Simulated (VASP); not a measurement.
Here is a VASP 6.6.1 calculation.

INCAR

```
ALGO = Fast
EDIFF = 1E-6
ENCUT = 520
GGA = PE
ISIF = 2
ISMEAR = 0
IVDW = 12
LASPH = T
LCHARG = F
LREAL = F
LWAVE = F
NBANDS = 35
NELM = 60
PREC = Accurate
SIGMA = 0.05
```

Contents of KPOINTS:

```
k-points
0
Gamma
  12 12 4
```

Contents of POSCAR:

```
MoS2
1.0
    3.2123000000      0.0000000000      0.0000000000
   -1.6061500000      2.7819334046      0.0000000000
    0.0000000000      0.0000000000     11.0072000000
Mo S
2 4
Direct
    0.6666666667      0.3333333333      0.2501439769
    0.3333333333      0.6666666667      0.7498560231
    0.3333333333      0.6666666667      0.3795985159
    0.6666666667      0.3333333333      0.8793132861
    0.3333333333      0.6666666667      0.1206867139
    0.6666666667      0.3333333333      0.6204014841
```

Potentials or basis: VASP PAW PBE potentials, release 64 (Mo_sv, S).

Run with:

```console
$ cat potpaw_PBE.64/Mo_sv/POTCAR potpaw_PBE.64/S/POTCAR > POTCAR
$ mpirun -np 1 vasp_std > vasp.out
```

Q: What does it give for the band gap on the k mesh?

A: Zero (bands 26 and 27 overlap by 0.38 eV).

Q: Predict the pressure.

A: 11.3 GPa.

Q: What does it give for the largest force?

A: 2.316 eV/Å.

Stress tensor (GPa, compression positive):
```
 3.50  0.00  0.00
 0.00  3.50  0.00
 0.00  0.00 26.76
```

Caveat: the stress differs along the axes, from 3 to 27 GPa; forces of over 1 eV/Å act on the atoms, so gaps and moduli don't describe the material at rest.

Cost: the PBE+D3(BJ) single point behind this (6 atoms in its input) took 6.9 min of wall time on one MPI rank of virtual AMD Turin. The host was shared with other jobs.
